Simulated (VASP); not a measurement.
Wanted: the native input for a VASP 6.6.1 run.

- Task: single point
- Functional: PBE
- Potentials or basis: VASP PAW PBE potentials, release 64 (Mo_sv, Se, S)
- Cutoff: 400 eV
- k mesh: 12 × 12 × 1
- Occupations: gaussian, width 0.02 eV
- Spin: no spin polarisation
- Dipole correction: yes
- Further INCAR settings: ALGO = Normal; EDIFF = 1e-06; NBANDS = 20; NELMDL = -8

The structure of MoSeS lies in POSCAR:

```
MoSeS
1.0
    3.2512252150      0.0000000000      0.0000000000
   -1.6256126070      2.8156436300      0.0000000000
    0.0000000000      0.0000000000     19.2318733780
Mo Se S
1 1 1
Direct
    0.0000000000      0.0000000000      0.5045684511
    0.3333333333      0.6666666667      0.4159761165
    0.3333333333      0.6666666667      0.5840238835
```

These files were run (other wordings do the same):

INCAR

```
  ALGO = Normal
  DIPOL = 0.5 0.5 0.502
  EDIFF = 1E-6
  ENCUT = 400
  GGA = PE
  GGA_COMPAT = F
  IDIPOL = 3
  ISIF = 2
  ISMEAR = 0
  LASPH = T
  LCHARG = T
  LDIPOL = T
  LELF = T
  LREAL = F
  LVACPOTAV = T
  LVHAR = T
  LWAVE = F
  NBANDS = 20
  NELM = 120
  NELMDL = -8
  PREC = Accurate
  SIGMA = 0.02
```

KPOINTS

```
k-points
0
Gamma
  12 12 1
```

Potentials or basis: VASP PAW PBE potentials, release 64 (Mo_sv, Se, S).

Command:

```sh
$ cat potpaw_PBE.64/Mo_sv/POTCAR potpaw_PBE.64/Se/POTCAR potpaw_PBE.64/S/POTCAR > POTCAR
$ mpirun -np 1 vasp_std > vasp.out
```

It gave:

The largest force is 0.043 eV/Å. The band gap on the k mesh is 1.56 eV (least direct gap 1.57 eV).

Run time: 62 s on 1 thread of Intel(R) Xeon(R) Platinum 8488C (Sapphire Rapids) (shared host), peak memory 0.25 GiB.
